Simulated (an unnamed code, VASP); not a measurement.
**One calculation of Sr, two programs**

Contents of POSCAR:

```
Sr
1.0
    4.3100002207      0.0000000000      0.0000000000
   -2.1550001104      3.7325696814      0.0000000000
    0.0000000000      0.0000000000      7.0147500000
Sr
2
Direct
    0.3333333333      0.6666666667      0.2500000000
    0.6666666667      0.3333333333      0.7500000000
```

The input INCAR.step1:

```
SYSTEM = Sr
ALGO = Normal ; EDIFF = 1E-4
ENCUT = 520 ; GGA = PE
ISMEAR = 0 ; LASPH = .TRUE.
LCHARG = .FALSE. ; LREAL = .FALSE.
LWAVE = .TRUE. ; NBANDS = 17
NELM = 80 ; PREC = Accurate
SIGMA = 0.15
```

File INCAR.step2:

```
SYSTEM = Sr
ALGO = Normal ; EDIFF = 1E-6
ENCUT = 520 ; ISIF = 2
ISMEAR = 0 ; ISTART = 1
LASPH = .TRUE. ; LCHARG = .FALSE.
LMIXTAU = .TRUE. ; LREAL = .FALSE.
LWAVE = .FALSE. ; METAGGA = R2SCAN
NBANDS = 17 ; NELM = 80
PREC = Accurate ; SIGMA = 0.15
```

Contents of KPOINTS:

```
k-points
0
G
  12 12 8
  0 0 0
```

Input for the unnamed code:

```yaml
crystal:
  lattice:
    - [4.3100002207, 0.0, 0.0]
    - [-2.1550001104, 3.7325696814, 0.0]
    - [0.0, 0.0, 7.01475]
  atoms:
    - { symbol: Sr, position: [0.3333333333, 0.6666666667, 0.25] }
    - { symbol: Sr, position: [0.6666666667, 0.3333333333, 0.75] }
basis:
  ecutwfc: 500
kpoints:
  mp_grid: { grid: [12, 12, 8] }
hamiltonian:
  xc: r2scan
scf:
  occupations: { method: gaussian, width: 0.15 }
output:
  forces: true
  stress: true
  eigenvalues: true
```

Change from the starting cell: strain -0.0050 x Voigt [0, 0, 1, 0, 0, 0], atoms carried along.

Alike in both runs: task single point; functional r2SCAN; k mesh 12 × 12 × 8; occupations gaussian, width 0.15 eV; no spin polarisation.

```csv
,VASP,unnamed code
version,VASP 6.6.1,unnamed code
potentials or method,"VASP PAW PBE potentials, release 64 (Sr_sv)","scalar-relativistic, plane waves, PAW"
plane-wave cutoff (eV),520,500
valence electrons in the cell,20,20
```

```tsv
	VASP	unnamed code	unnamed code less VASP
gap on the k mesh at the Fermi level (eV)	none	none	-
pressure (GPa)	0.2	0.2	-0.02
traceless stress, the component that is largest in VASP (GPa)	0.20	0.20	-0.003
```

VASP's potentials were made for PBE, not for r2SCAN. A gap of «none» marks a metal or a gap that the smearing closes. The functional is the same, so the differences come from potentials, cutoffs and numerics.

How long it took:

|  | unnamed code | VASP |
| --- | --- | --- |
| wall time | 24 s | not given |
| run on | 1 thread | 1 core |
| processor | Arm Neoverse V1 | Intel Xeon Platinum 8488C (Sapphire Rapids) |
| launch command | `dft run input.yaml --threads 1 --pin off --max-ram 2560MiB --backend cpu --events-out ev --progress --plain --runs-dir out` | `mpirun -np 1 vasp_std > vasp.out` |

Each run was timed once on a shared host, so it is rough. A run may also have computed things that aren't shown. The unnamed code was a development build. These times show the scale of the cost.
